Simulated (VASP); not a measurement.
# InSe in VASP: single point with PBEsol+D3(BJ)

Aim: the single point of InSe with PBEsol+D3(BJ).

All numbers are computed with VASP 6.6.1; they aren't measurements. Logs are shortened: lines on timing, memory, paths and dates and some standing lists are left out, and cuts for length are marked.

### 1 The cell of the first run

The cell holds a slab with vacuum, 4 atoms: a = 3.950 Å, b = 3.950 Å, c = 28.760 Å, α = 90.00°, β = 90.00°, γ = 120.00°.

### 2 Single point, PBEsol+D3(BJ)

File INCAR:

```
ALGO = Normal
DIPOL = 0.5 0.5 0.363
EDIFF = 1E-6
ENCUT = 400
GGA = PS
GGA_COMPAT = F
IDIPOL = 3
ISIF = 2
ISMEAR = 0
IVDW = 12
LASPH = T
LCHARG = F
LDIPOL = T
LREAL = F
LWAVE = F
NBANDS = 27
NELM = 120
NELMDL = -8
PREC = Accurate
SIGMA = 0.04
```

File KPOINTS:

```
k-points
0
Gamma
  12 12 1
```

File POSCAR:

```
InSe
1.0
    3.9499754796      0.0000000000      0.0000000000
   -1.9749877398      3.4207791097      0.0000000000
    0.0000000000      0.0000000000     28.7600000000
Se In
2 2
Direct
    0.6666666667      0.3333333333      0.2703614251
    0.6666666667      0.3333333333      0.4561902383
    0.3333333333      0.6666666667      0.3155698425
    0.3333333333      0.6666666667      0.4112582575
```

Potentials or basis: VASP PAW PBE potentials, release 64 (Se, In_d).

On the command line:

```bash
cat potpaw_PBE.64/Se/POTCAR potpaw_PBE.64/In_d/POTCAR > POTCAR
mpirun -np 1 vasp_std > vasp.out
```

OUTCAR:

```text
EDIFF = 1E-6
   ENCUT = 400
   GGA = PS
   ISIF = 2
   ISMEAR = 0
   IVDW = 12
   LASPH = T
   LREAL = F
   NELM = 120
   NELMDL = -8
   PREC = Accurate
 IVDW          = 12

 ion  position               nearest neighbor table
   1  0.667  0.333  0.270-   3 2.63   3 2.63   3 2.63
   2  0.667  0.333  0.456-   4 2.62   4 2.62   4 2.62
   3  0.333  0.667  0.316-   1 2.63   1 2.63   1 2.63   4 2.75
   4  0.333  0.667  0.411-   2 2.62   2 2.62   2 2.62   3 2.75

  LATTYP: Found a hexagonal cell.
 ALAT       =     3.9499754796
 C/A-ratio  =     7.2810578568

  Lattice vectors:

 A1 = (   3.9499754796,   0.0000000000,   0.0000000000)
 A2 = (  -1.9749877398,   3.4207791097,   0.0000000000)
 A3 = (   0.0000000000,   0.0000000000,  28.7600000000)

Analysis of symmetry for initial positions (statically):
=====================================================================
 Subroutine PRICEL returns:
 Original cell was already a primitive cell.

 Routine SETGRP: Setting up the symmetry group for a
 hexagonal supercell.

 Subroutine GETGRP returns: Found  6 space group operations
 (whereof  6 operations were pure point group operations)
 out of a pool of 24 trial point group operations.

The static configuration has the point symmetry C_3v.

Analysis of symmetry for dynamics (positions and initial velocities):
=====================================================================
 Subroutine PRICEL returns:
 Original cell was already a primitive cell.

 Routine SETGRP: Setting up the symmetry group for a
 hexagonal supercell.

 Subroutine GETGRP returns: Found  6 space group operations
 (whereof  6 operations were pure point group operations)
 out of a pool of 24 trial point group operations.

The dynamic configuration has the point symmetry C_3v.

 Subroutine INISYM returns: Found  6 space group operations
 (whereof  6 operations are pure point group operations),
 and found     1 'primitive' translations

----------------------------------------------------------------------------------------

                                     Primitive cell

  volume of cell :     388.6049

  direct lattice vectors                    reciprocal lattice vectors
     3.949975480  0.000000000  0.000000000     0.253166129  0.146165532  0.000000000
    -1.974987740  3.420779110  0.000000000     0.000000000  0.292331065  0.000000000
     0.000000000  0.000000000 28.760000000     0.000000000  0.000000000  0.034770515

  length of vectors
     3.949975480  3.949975480 28.760000000     0.292331065  0.292331065  0.034770515

  position of ions in fractional coordinates (direct lattice)
     0.666666667  0.333333333  0.270361425
     0.666666667  0.333333333  0.456190238
     0.333333333  0.666666667  0.315569842
     0.333333333  0.666666667  0.411258258

  ion indices of the primitive-cell ions
   primitive index   ion index
                 1           1
                 2           2
                 3           3
                 4           4

----------------------------------------------------------------------------------------

 KPOINTS: k-points

Automatic generation of k-mesh.
 Grid dimensions read from file:
 generate k-points for:   12   12    1

 Generating k-lattice:

  Cartesian coordinates                     Fractional coordinates (reciprocal lattice)
     0.021097177  0.012180461  0.000000000     0.083333333  0.000000000  0.000000000
     0.000000000  0.024360922  0.000000000     0.000000000  0.083333333  0.000000000
     0.000000000  0.000000000  0.034770515     0.000000000  0.000000000  1.000000000

  Length of vectors
     0.024360922  0.024360922  0.034770515

  Shift w.r.t. Gamma in fractional coordinates (k-lattice)
     0.000000000  0.000000000  0.000000000

 Subroutine IBZKPT returns following result:
 ===========================================

 Found     19 irreducible k-points:

 Following reciprocal coordinates:
            Coordinates               Weight
  0.000000  0.000000  0.000000      1.000000
  0.083333  0.000000  0.000000      6.000000
  0.166667  0.000000  0.000000      6.000000
  0.250000 -0.000000  0.000000      6.000000
  0.333333 -0.000000  0.000000      6.000000
  0.416667  0.000000  0.000000      6.000000
[... 11 lines left out ...]
  0.333333  0.250000  0.000000     12.000000
  0.333333  0.333333  0.000000      2.000000
   k-points           NKPTS =     19   k-points in BZ     NKDIM =     19   number of bands    NBANDS=     27
   number of dos      NEDOS =    301   number of ions     NIONS =      4
   total plane-waves  NPLWV = 150528
   dimension x,y,z NGX =    28 NGY =   28 NGZ =  192
   dimension x,y,z NGXF=    56 NGYF=   56 NGZF=  384
   ions per type =               2   2
   NGX,Y,Z   is equivalent  to a cutoff of  11.78, 11.78, 11.10 a.u.
   NGXF,Y,Z  is equivalent  to a cutoff of  23.57, 23.57, 22.20 a.u.
 SYSTEM =  unknown system
   PREC   = accura    normal or accurate (medium, high low for compatibility)
   ISTART =      0    job   : 0-new  1-cont  2-samecut
   ICHARG =      2    charge: 1-file 2-atom 10-const
   ISPIN  =      1    spin polarized calculation?
   LNONCOLLINEAR =      F non collinear calculations
   LSORBIT =      F    spin-orbit coupling
   LASPH  =      T    aspherical Exc in radial PAW
   ENCUT  =  400.0 eV  29.40 Ry    5.42 a.u.   6.44  6.44 46.90*2*pi/ulx,y,z
   NELM   =    120;   NELMIN=  2; NELMDL= -8     # of ELM steps
   EDIFF  = 0.1E-05   stopping-criterion for ELM
   LREAL  =      F    real-space projection
[... 7 lines left out ...]
   TEBEG  =    0.0;   TEEND  =   0.0 temperature during run
   PSTRESS=    0.0 pullay stress
   NELECT =      38.0000    total number of electrons
   NUPDOWN=      -1.0000    fix difference up-down
   EMIN   =  10.00;   EMAX   =-10.00  energy-range for DOS
   EFERMI =   0.00;   METHOD = LEGACY
   ISMEAR =     0;   SIGMA  =   0.04  broadening in eV -4-tet -1-fermi 0-gaus
   EFERMI_NEDOS =   21; number of points for ismear=-14 and -15
   IALGO  =     38    algorithm
   IMIX   =      4    mixing-type and parameters
     AMIX     =   0.40;   BMIX     =  1.00
     AMIX_MAG =   1.60;   BMIX_MAG =  1.00
  volume/ion in A,a.u.               =      97.15       655.61
  Fermi-wavevector in a.u.,A,eV,Ry     =   0.754223  1.425275  7.739711  0.568853
  Thomas-Fermi vector in A             =   1.851842
   LORBIT       =      0    0 simple, 1 ext, 2 COOP (PROOUT), +10 PAW based schemes
   GGA     = PS    functional components
   LHFCALC =     F    Hartree Fock is set to
   AEXX    =    0.0000 exact exchange contribution
   IVDW    =    12    specifies the selected vdW correction
   LEPSILON=     F    determine dielectric tensor
   LRPA    =     F    only Hartree local field effects (RPA)
 non-spin polarized calculation
 Gauss-broadening in eV      SIGMA  =   0.04
  energy-cutoff  :      400.00
  volume of cell :      388.60
 maximum number of plane-waves:      7115
 NGX is ok and might be reduce to    28
   NGX = 13   NGY = 13   NGZ = 93

 number of electron      38.0000017 magnetization

 dipolmoment           0.000000      0.000000     -0.001327 electrons x Angstroem

 Free energy of the ion-electron system (eV)
  ---------------------------------------------------
  ext. energy  EPLUGINS =         0.00000000
  ---------------------------------------------------
  free energy    TOTEN  =       -15.54629283 eV

  energy without entropy =      -15.54629283  energy(sigma->0) =      -15.54629283

 E-fermi :  -3.0816     XC(G=0):  -3.0257

 val. band max:       -3.2886764849   @ k =   0.1667   0.0000   0.0000
 cond. band min:      -1.4637400369   @ k =   0.0000   0.0000   0.0000
 fundamental gap:      1.8249364480
 Fermi energy:        -3.0816335566

 k-point     1 :       0.0000    0.0000    0.0000
  band No.  band energies     occupation
      1     -17.2316      2.00000
      2     -17.0225      2.00000
      3     -17.0225      2.00000
      4     -16.9286      2.00000
      5     -16.9286      2.00000
      6     -16.9144      2.00000
[... 19 lines left out ...]
     26       2.9189      0.00000
     27       3.0848      0.00000

 k-point     2 :       0.0833    0.0000    0.0000
  band No.  band energies     occupation
      1     -17.2315      2.00000
      2     -17.0555      2.00000
      3     -17.0213      2.00000
      4     -16.9663      2.00000
      5     -16.9233      2.00000
      6     -16.9191      2.00000
[... 19 lines left out ...]
     26       2.9312      0.00000
     27       3.0079      0.00000

 k-point     3 :       0.1667    0.0000    0.0000
  band No.  band energies     occupation
      1     -17.2379      2.00000
      2     -17.1225      2.00000
      3     -17.0518      2.00000
      4     -17.0189      2.00000
      5     -16.9259      2.00000
      6     -16.9089      2.00000
[... 19 lines left out ...]
     26       2.8439      0.00000
     27       3.2522      0.00000

 k-point     4 :       0.2500   -0.0000    0.0000
  band No.  band energies     occupation
      1     -17.2744      2.00000
      2     -17.1633      2.00000
      3     -17.1398      2.00000
      4     -17.0181      2.00000
      5     -16.9346      2.00000
      6     -16.8884      2.00000
[... 19 lines left out ...]
     26       3.1079      0.00000
     27       3.6636      0.00000
[... 366 lines left out ...]
      4     -17.0389      2.00000
      5     -16.9284      2.00000
      6     -16.8689      2.00000
[... 19 lines left out ...]
     26       4.3479      0.00000
     27       4.4794      0.00000

 k-point    18 :       0.3333    0.2500    0.0000
  band No.  band energies     occupation
      1     -17.3823      2.00000
      2     -17.2746      2.00000
      3     -17.1631      2.00000
      4     -17.0447      2.00000
      5     -16.9238      2.00000
      6     -16.8688      2.00000
[... 19 lines left out ...]
     26       4.6672      0.00000
     27       4.6825      0.00000

 k-point    19 :       0.3333    0.3333    0.0000
  band No.  band energies     occupation
      1     -17.3851      2.00000
      2     -17.2791      2.00000
      3     -17.1623      2.00000
      4     -17.0489      2.00000
      5     -16.9169      2.00000
      6     -16.8745      2.00000
[... 19 lines left out ...]
     26       4.5853      0.00000
     27       4.8860      0.00000

------------------------ aborting loop because EDIFF is reached ----------------------------------------

 vacuum level on the upper side and lower side of the slab       (xc-potential included)        -0.015         0.002

 Edisp (eV)   -0.83504

 E8    (eV) :    -0.5872

  FORCE on cell =-STRESS in cart. coord.  units (eV):
  Direction    XX          YY          ZZ          XY          YZ          ZX
  --------------------------------------------------------------------------------------
  -------------------------------------------------------------------------------------
  Total       0.09459     0.09459     0.11712    -0.00000     0.00000     0.00000
  in kB       0.38998     0.38998     0.48285    -0.00000     0.00000     0.00000
  external pressure =        0.42 kB  Pullay stress =        0.00 kB

 VOLUME and BASIS-vectors are now :
 -----------------------------------------------------------------------------
  energy-cutoff  :      400.00
  volume of cell :      388.60
      direct lattice vectors                 reciprocal lattice vectors
     3.949975480  0.000000000  0.000000000     0.253166129  0.146165532  0.000000000
    -1.974987740  3.420779110  0.000000000     0.000000000  0.292331065  0.000000000
     0.000000000  0.000000000 28.760000000     0.000000000  0.000000000  0.034770515

 POSITION                                       TOTAL-FORCE (eV/Angst)
 -----------------------------------------------------------------------------------
      1.97499      1.14026      7.77559         0.000000     -0.000000     -0.024568
      1.97499      1.14026     13.12003         0.000000      0.000000      0.082461
     -0.00000      2.28052      9.07579         0.000000     -0.000000      0.013163
     -0.00000      2.28052     11.82779        -0.000000     -0.000000     -0.071056
 -----------------------------------------------------------------------------------
    total drift:                                0.000001     -0.000001     -0.000594

  FREE ENERGIE OF THE ION-ELECTRON SYSTEM (eV)
  ---------------------------------------------------
  free  energy   TOTEN  =       -16.3813375501 eV

  energy  without entropy=      -16.3813375501  energy(sigma->0) =      -16.38133755

 vacuum level on the upper side and lower side of the slab         2.740         2.759
```

Wall time 4 min (1 thread of Intel Xeon 8481C, shared host); peak memory 0.43 GiB.

What came out:

```yaml
Free_energy: -16.3813 eV
Largest_force: 0.082 eV/Å
Band_gap_on_the_k_mesh: 1.82 eV (least direct gap 1.91 eV)
Dispersion_energy_per_atom: -0.209 eV
```

Forces on the atoms (eV/Å):
```
Se   0.000  0.000 -0.025
Se   0.000  0.000  0.082
In   0.000  0.000  0.013
In   0.000  0.000 -0.071
```

Caveat: the PAW data sets were made with another functional, which shifts forces and pressure a little; spin-orbit coupling is left out, which moves the levels of the heavy elements.
